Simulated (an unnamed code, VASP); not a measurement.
# NaTaO in VASP and in the unnamed code

```
CELL_PARAMETERS angstrom
5.49277 0.00000 0.00000
-2.74639 4.75688 0.00000
0.00000 0.00000 3.85192
ATOMIC_POSITIONS crystal
Na 0.33333 0.66667 0.50000
Ta 0.00000 0.00000 0.50000
O 0.00000 0.00000 0.00000
```

Alike in both runs: functional PBE; k mesh 5 × 5 × 5; occupations gaussian, width 0.2 eV; no spin polarisation.

The unnamed code relaxed the structure, and its values are those at the end. VASP's run is a single point on that final structure, the one shown.

|  | VASP | unnamed code |
| --- | --- | --- |
| version | VASP 6.6.1 | unnamed code |
| potentials or method | VASP PAW PBE potentials, release 64 (Na_pv, Ta_pv, O) | scalar-relativistic, plane waves, PAW |
| plane-wave cutoff (eV) | 600 | 420 |
| valence electrons in the cell | 24 | 28 |

|  | VASP | unnamed code | unnamed code less VASP |
| --- | --- | --- | --- |
| gap on the k mesh at the Fermi level (eV) | none | none | - |
| pressure (GPa) | 0.6 | 0.5 | -0.08 |

A gap of «none» marks a metal or a gap that the smearing closes. The functional is the same, so the differences come from potentials, cutoffs and numerics. VASP's potentials hold 24 valence electrons a cell and the unnamed code's 28, so a difference there can come from the potentials and not from the codes.

Neither program's run includes spin-orbit coupling.

Run times:

|  | VASP | unnamed code |
| --- | --- | --- |
| wall time | not given | 29 s |
| run on | 1 core | 1 thread |
| processor | Intel Xeon 8259CL | Arm Neoverse V1 |
| launch command | `mpirun -np 1 vasp_std > vasp.out` | `dft run input.yaml --threads 1 --pin off --max-ram 2560MiB --backend cpu --events-out ev --progress --plain --runs-dir out` |

Each time is that of a single run on a host shared with other jobs, which can slow it. The unnamed code's time covers its whole relaxation, of 10 steps. The unnamed code was a development build. These times show the scale of the cost.
